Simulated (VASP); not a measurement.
# MnO2 (P4_2/mnm) in VASP: notebook

Aim: see how the results for MnO2 move with the level of theory and the settings. Levels: PBEsol, PBE. Tasks: single point, relaxation of cell and atoms.

Everything below comes from runs of VASP 6.6.1. Logs are shortened: lines on timing, memory, paths and dates and some standing lists are left out, and cuts for length are marked.

**1. The cell of the first run**

Symmetry: P4_2/mnm, No. 136, tetragonal system. Conventional cell: a = 4.400 Å, b = 4.400 Å, c = 2.867 Å, α = 90.00°, β = 90.00°, γ = 90.00°. Within 2.5 Å of Mn (site symmetry mmm) lie 6 O at 1.88 to 1.90 Å. Within 2.5 Å of O (site symmetry m2m) lie 3 Mn at 1.88 to 1.90 Å and 1 O at 2.43 Å.

**2. Single point, PBEsol, collinear spin, ferromagnetic start**

File INCAR:

```
PREC = Accurate ; ENCUT = 520
EDIFF = 1E-6 ; ISMEAR = -1
SIGMA = 0.05 ; LREAL = False
LASPH = True ; NELM = 150
ALGO = Normal ; ISIF = 2
LWAVE = False ; LCHARG = False
ISPIN = 2 ; MAGMOM = 5.5 5.5 0 0 0 0
LORBIT = 11 ; LMAXMIX = 4
GGA = PS ; NBANDS = 38
```

File KPOINTS:

```
regular mesh
0
Gamma
  6 6 9
```

File POSCAR:

```
MnO2
1.0
    4.4004184607      0.0000000000      0.0000000000
    0.0000000000      4.4004184607      0.0000000000
    0.0000000000      0.0000000000      2.8670779400
Mn O
2 4
Direct
    0.5000000000      0.5000000000      0.5000000000
    0.0000000000      0.0000000000      0.0000000000
    0.8049161500      0.1950838500      0.5000000000
    0.6950838500      0.6950838500      0.0000000000
    0.1950838500      0.8049161500      0.5000000000
    0.3049161500      0.3049161500      0.0000000000
```

Potentials or basis: VASP PAW PBE potentials, release 64 (Mn_pv, O).

Command:

```sh
$ cat potpaw_PBE.64/Mn_pv/POTCAR potpaw_PBE.64/O/POTCAR > POTCAR
$ mpirun -np 1 vasp_std > vasp.out
```

OUTCAR:

```text
PREC = Accurate
   ENCUT = 520
   EDIFF = 1E-6
   ISMEAR = -1
   LREAL = False
   LASPH = True
   NELM = 150
   ISIF = 2
   ISPIN = 2
   LORBIT = 11
   GGA = PS

 ion  position               nearest neighbor table
   1  0.500  0.500  0.500-   4 1.88   6 1.88   4 1.88   6 1.88   5 1.90   3 1.90
   2  0.000  0.000  0.000-   3 1.88   5 1.88   3 1.88   5 1.88   4 1.90   6 1.90
   3  0.805  0.195  0.500-   2 1.88   2 1.88   1 1.90
   4  0.695  0.695  0.000-   1 1.88   1 1.88   2 1.90
   5  0.195  0.805  0.500-   2 1.88   2 1.88   1 1.90
   6  0.305  0.305  0.000-   1 1.88   1 1.88   2 1.90

  LATTYP: Found a simple tetragonal cell.
 ALAT       =     4.4004184607
 C/A-ratio  =     0.6515466576

  Lattice vectors:

 A1 = (   4.4004184607,   0.0000000000,   0.0000000000)
 A2 = (   0.0000000000,   4.4004184607,   0.0000000000)
 A3 = (   0.0000000000,   0.0000000000,   2.8670779400)

Analysis of symmetry for initial positions (statically):
=====================================================================
 Subroutine PRICEL returns:
 Original cell was already a primitive cell.

 Routine SETGRP: Setting up the symmetry group for a
 simple tetragonal supercell.

 Subroutine GETGRP returns: Found 16 space group operations
 (whereof  8 operations were pure point group operations)
 out of a pool of 16 trial point group operations.

The static configuration has the point symmetry D_2h.
 The point group associated with its full space group is D_4h.

Analysis of symmetry for dynamics (positions and initial velocities):
=====================================================================
 Subroutine PRICEL returns:
 Original cell was already a primitive cell.

 Routine SETGRP: Setting up the symmetry group for a
 simple tetragonal supercell.

 Subroutine GETGRP returns: Found 16 space group operations
 (whereof  8 operations were pure point group operations)
 out of a pool of 16 trial point group operations.

The dynamic configuration has the point symmetry D_2h.
 The point group associated with its full space group is D_4h.

Analysis of structural, dynamic, and magnetic symmetry:
=====================================================================
 Subroutine PRICEL returns:
 Original cell was already a primitive cell.

 Routine SETGRP: Setting up the symmetry group for a
 simple tetragonal supercell.

 Subroutine GETGRP returns: Found 16 space group operations
 (whereof  8 operations were pure point group operations)
 out of a pool of 16 trial point group operations.

The overall configuration has the point symmetry D_2h.
 The point group associated with its full space group is D_4h.

 Subroutine INISYM returns: Found 16 space group operations
 (whereof  8 operations are pure point group operations),
 and found     1 'primitive' translations

----------------------------------------------------------------------------------------

                                     Primitive cell

  volume of cell :      55.5172

  direct lattice vectors                    reciprocal lattice vectors
     4.400418461  0.000000000  0.000000000     0.227251115  0.000000000  0.000000000
     0.000000000  4.400418461  0.000000000     0.000000000  0.227251115  0.000000000
     0.000000000  0.000000000  2.867077940     0.000000000  0.000000000  0.348787170

  length of vectors
     4.400418461  4.400418461  2.867077940     0.227251115  0.227251115  0.348787170

  position of ions in fractional coordinates (direct lattice)
     0.500000000  0.500000000  0.500000000
     0.000000000  0.000000000  0.000000000
     0.804916150  0.195083850  0.500000000
     0.695083850  0.695083850  0.000000000
     0.195083850  0.804916150  0.500000000
     0.304916150  0.304916150  0.000000000

  ion indices of the primitive-cell ions
   primitive index   ion index
                 1           1
                 2           2
                 3           3
                 4           4
                 5           5
                 6           6

----------------------------------------------------------------------------------------

 KPOINTS: regular mesh

Automatic generation of k-mesh.
 Grid dimensions read from file:
 generate k-points for:    6    6    9

 Generating k-lattice:

  Cartesian coordinates                     Fractional coordinates (reciprocal lattice)
     0.037875186  0.000000000  0.000000000     0.166666667  0.000000000  0.000000000
     0.000000000  0.037875186  0.000000000     0.000000000  0.166666667  0.000000000
     0.000000000  0.000000000  0.038754130     0.000000000  0.000000000  0.111111111

  Length of vectors
     0.037875186  0.037875186  0.038754130

  Shift w.r.t. Gamma in fractional coordinates (k-lattice)
     0.000000000  0.000000000  0.000000000

 Subroutine IBZKPT returns following result:
 ===========================================

 Found     50 irreducible k-points:

 Following reciprocal coordinates:
            Coordinates               Weight
  0.000000  0.000000  0.000000      1.000000
  0.166667  0.000000  0.000000      4.000000
  0.333333  0.000000  0.000000      4.000000
  0.500000  0.000000  0.000000      2.000000
  0.166667  0.166667  0.000000      4.000000
  0.333333  0.166667  0.000000      8.000000
[... 16 lines left out ...]
  0.333333  0.000000  0.222222      8.000000
  0.500000  0.000000  0.222222      4.000000
 [... further k-points ...]
   k-points           NKPTS =     50   k-points in BZ     NKDIM =     50   number of bands    NBANDS=     38
   number of dos      NEDOS =    301   number of ions     NIONS =      6
   total plane-waves  NPLWV =  31104
   dimension x,y,z NGX =    36 NGY =   36 NGZ =   24
   dimension x,y,z NGXF=    72 NGYF=   72 NGZF=   48
   ions per type =               2   4
   NGX,Y,Z   is equivalent  to a cutoff of  13.60, 13.60, 13.92 a.u.
   NGXF,Y,Z  is equivalent  to a cutoff of  27.20, 27.20, 27.83 a.u.
 SYSTEM =  unknown system
   PREC   = accura    normal or accurate (medium, high low for compatibility)
   ISTART =      0    job   : 0-new  1-cont  2-samecut
   ICHARG =      2    charge: 1-file 2-atom 10-const
   ISPIN  =      2    spin polarized calculation?
   LNONCOLLINEAR =      F non collinear calculations
   LSORBIT =      F    spin-orbit coupling
   LASPH  =      T    aspherical Exc in radial PAW
   ENCUT  =  520.0 eV  38.22 Ry    6.18 a.u.   8.18  8.18  5.33*2*pi/ulx,y,z
   NELM   =    150;   NELMIN=  2; NELMDL= -5     # of ELM steps
   EDIFF  = 0.1E-05   stopping-criterion for ELM
   LREAL  =      F    real-space projection
   EDIFFG = 0.1E-04   stopping-criterion for IOM
   NSW    =      0    number of steps for IOM
   IBRION =     -1    ionic relax: 0-MD 1-quasi-New 2-CG
   NFREE  =      0    steps in history (QN), initial steepest desc. (CG)
   ISIF   =      2    stress and relaxation
   ISYM   =      2    0-nonsym 1-usesym 2-fastsym
   POTIM  = 0.5000    time-step for ionic-motion
   TEBEG  =    0.0;   TEEND  =   0.0 temperature during run
   PSTRESS=    0.0 pullay stress
   NELECT =      50.0000    total number of electrons
   NUPDOWN=      -1.0000    fix difference up-down
   EMIN   =  10.00;   EMAX   =-10.00  energy-range for DOS
   EFERMI =   0.00;   METHOD = LEGACY
   ISMEAR =    -1;   SIGMA  =   0.05  broadening in eV -4-tet -1-fermi 0-gaus
   EFERMI_NEDOS =   21; number of points for ismear=-14 and -15
   IALGO  =     38    algorithm
   IMIX   =      4    mixing-type and parameters
     AMIX     =   0.40;   BMIX     =  1.00
     AMIX_MAG =   1.60;   BMIX_MAG =  1.00
  volume/ion in A,a.u.               =       9.25        62.44
  Fermi-wavevector in a.u.,A,eV,Ry     =   1.580965  2.987591 34.007101  2.499451
  Thomas-Fermi vector in A             =   2.681113
   LORBIT       =     11    0 simple, 1 ext, 2 COOP (PROOUT), +10 PAW based schemes
   GGA     = PS    functional components
   LHFCALC =     F    Hartree Fock is set to
   AEXX    =    0.0000 exact exchange contribution
   IVDW    =     0    specifies the selected vdW correction
   LEPSILON=     F    determine dielectric tensor
   LRPA    =     F    only Hartree local field effects (RPA)
 spin polarized calculation
  energy-cutoff  :      520.00
  volume of cell :       55.52
 maximum number of plane-waves:      1514
 NGX is ok and might be reduce to    36

 number of electron      50.0000000 magnetization      11.0000000

 number of electron      49.9999968 magnetization       5.9662004

 Free energy of the ion-electron system (eV)
  ---------------------------------------------------
  ext. energy  EPLUGINS =         0.00000000
  ---------------------------------------------------
  free energy    TOTEN  =       -50.33634744 eV

  energy without entropy =      -50.32855137  energy(sigma->0) =      -50.33244941

 E-fermi :   5.3972     XC(G=0): -12.3183

 val. band max:        5.3958695606   @ k =   0.5000   0.5000   0.0000
 cond. band min:       5.4163300658   @ k =   0.3333   0.3333   0.0000
 fundamental gap:      0.0204605052
 Fermi energy:         5.3971857952

 spin component 1

 k-point     1 :       0.0000    0.0000    0.0000
  band No.  band energies     occupation
      1     -45.2791      1.00000
      2     -45.2712      1.00000
      3     -45.2003      1.00000
      4     -45.2003      1.00000
      5     -45.1179      1.00000
      6     -45.1179      1.00000
[... 29 lines left out ...]
     36      18.6861      0.00000
     37      19.8489      0.00000

 k-point     2 :       0.1667    0.0000    0.0000
  band No.  band energies     occupation
      1     -45.2786      1.00000
      2     -45.2717      1.00000
      3     -45.1998      1.00000
      4     -45.1998      1.00000
      5     -45.1186      1.00000
      6     -45.1185      1.00000
[... 29 lines left out ...]
     36      18.6475      0.00000
     37      19.8181      0.00000
[... 838 lines left out ...]
     36      19.4094      0.00000
     37      20.1464      0.00000

 k-point    24 :       0.5000    0.0000    0.2222
  band No.  band energies     occupation
      1     -45.3220      1.00000
      2     -45.3220      1.00000
      3     -45.1909      1.00000
      4     -45.1909      1.00000
      5     -45.1167      1.00000
      6     -45.1167      1.00000
[... 29 lines left out ...]
     36      18.9698      0.00000
     37      20.6625      0.00000

 [... further k-points ...]

 spin component 2

 k-point     1 :       0.0000    0.0000    0.0000
  band No.  band energies     occupation
      1     -42.3506      1.00000
      2     -42.3408      1.00000
      3     -42.2733      1.00000
      4     -42.2733      1.00000
      5     -42.1774      1.00000
      6     -42.1774      1.00000
[... 29 lines left out ...]
     36      19.5957      0.00000
     37      20.2647      0.00000

 k-point     2 :       0.1667    0.0000    0.0000
  band No.  band energies     occupation
      1     -42.3499      1.00000
      2     -42.3415      1.00000
      3     -42.2726      1.00000
      4     -42.2726      1.00000
      5     -42.1782      1.00000
      6     -42.1782      1.00000
[... 29 lines left out ...]
     36      19.5122      0.00000
     37      20.2353      0.00000
[... 838 lines left out ...]
     36      20.0305      0.00000
     37      20.5945      0.00000

 k-point    24 :       0.5000    0.0000    0.2222
  band No.  band energies     occupation
      1     -42.4011      1.00000
      2     -42.4011      1.00000
      3     -42.2610      1.00000
      4     -42.2610      1.00000
      5     -42.1764      1.00000
      6     -42.1764      1.00000
[... 29 lines left out ...]
     36      19.5652      0.00000
     37      21.0962      0.00000

 [... further k-points ...]

 [bands above 37 left out]

------------------------ aborting loop because EDIFF is reached ----------------------------------------

  FORCE on cell =-STRESS in cart. coord.  units (eV):
  Direction    XX          YY          ZZ          XY          YZ          ZX
  --------------------------------------------------------------------------------------
  -------------------------------------------------------------------------------------
  Total       -0.4771165     -0.4771165     -1.3183545      0.0000000      0.0000000      0.0000000
  in kB      -13.7691649    -13.7691649    -38.0465557      0.0000000      0.0000000      0.0000000
  external PRESSURE =     -21.8616285 kB  Pullay stress =       0.0000000 kB

 VOLUME and BASIS-vectors are now :
 -----------------------------------------------------------------------------
  energy-cutoff  :      520.00
  volume of cell :       55.52
      direct lattice vectors                 reciprocal lattice vectors
     4.400418461  0.000000000  0.000000000     0.227251115  0.000000000  0.000000000
     0.000000000  4.400418461  0.000000000     0.000000000  0.227251115  0.000000000
     0.000000000  0.000000000  2.867077940     0.000000000  0.000000000  0.348787170

 POSITION                                       TOTAL-FORCE (eV/Angst)
 -----------------------------------------------------------------------------------
      2.20021      2.20021      1.43354         0.000000     -0.000000      0.000000
      0.00000      0.00000      0.00000         0.000000     -0.000000      0.000000
      3.54197      0.85845      1.43354         0.029972     -0.029972      0.000000
      3.05866      3.05866      0.00000        -0.029972     -0.029972      0.000000
      0.85845      3.54197      1.43354        -0.029972      0.029972     -0.000000
      1.34176      1.34176      0.00000         0.029972      0.029972     -0.000000
 -----------------------------------------------------------------------------------
    total drift:                                0.000000      0.000000      0.000000

  FREE ENERGIE OF THE ION-ELECTRON SYSTEM (eV)
  ---------------------------------------------------
  free  energy   TOTEN  =       -50.3363474360 eV

  energy  without entropy=      -50.3285513745  energy(sigma->0) =      -50.33244941

 total charge

# of ion       s       p       d       tot
------------------------------------------
    1        0.359   6.477   4.913  11.750
    2        0.359   6.477   4.913  11.750
    3        1.563   3.445   0.000   5.008
    4        1.563   3.445   0.000   5.008
    5        1.563   3.445   0.000   5.008
    6        1.563   3.445   0.000   5.008
--------------------------------------------------
tot          6.972  26.734   9.826  43.532

 magnetization (x)

# of ion       s       p       d       tot
------------------------------------------
    1        0.017   0.029   2.635   2.680
    2        0.017   0.029   2.635   2.680
    3        0.001   0.093   0.000   0.094
    4        0.001   0.093   0.000   0.094
    5        0.001   0.093   0.000   0.094
    6        0.001   0.093   0.000   0.094
--------------------------------------------------
tot          0.035   0.431   5.269   5.736
```

Run time: 1.7 min. Hardware: 1 thread of Intel Xeon 6975P-C (Granite Rapids), shared host; peak memory 0.29 GiB.

What came out:

```yaml
Free_energy: -50.3363 eV
Pressure: -2.2 GPa
Largest_force: 0.042 eV/Å
Band_gap_on_the_k_mesh: zero (filled and empty bands overlap)
Net_moment: 5.97 μB per cell
Site_moments: Mn +2.68; O +0.09 μB
Valence_electrons_inside_the_program's_atomic_spheres: Mn 11.75; O 5.01
```

Forces in eV/Å, atoms in the order of the input:
```
Mn   0.000  0.000  0.000
Mn   0.000  0.000  0.000
O    0.030 -0.030  0.000
O   -0.030 -0.030  0.000
O   -0.030  0.030  0.000
O    0.030  0.030  0.000
```

Levels at points of the mesh, in eV from the Fermi level:
Spin up:
```tsv
k point	band 26	band 27	band 28	band 29	band 30	band 31
(0.00, 0.00, 0.00)	-1.34	-0.75	-0.27	-0.13	2.65	2.65
(0.50, 0.00, 0.00)	-1.45	-0.72	-0.72	2.13	2.13	2.39
(0.50, 0.50, 0.00)	-2.27	-0.05	-0.05	1.39	1.39	2.61
```
Spin down:
```
           k point  band 20  band 21  band 22  band 23  band 24  band 25
(0.00, 0.00, 0.00)    -1.03    -1.03    -0.46    -0.04     0.27     0.43
(0.50, 0.00, 0.00)    -2.96    -1.30    -1.30     0.66     0.66     1.03
(0.50, 0.50, 0.00)    -2.61    -2.03    -2.03     0.00     0.00     0.44
```

Caveat: the PAW data sets were made with another functional, which shifts forces and pressure a little; semilocal functionals often make such compounds metallic where correlation or magnetic order opens a gap, which also shifts bond lengths; the run started ferromagnetic, and an antiferromagnetic order may lie lower in energy.

(Part 1 of 2 ends here.)

The gap in the log of VASP goes by the Fermi energy; the results here count the filled bands.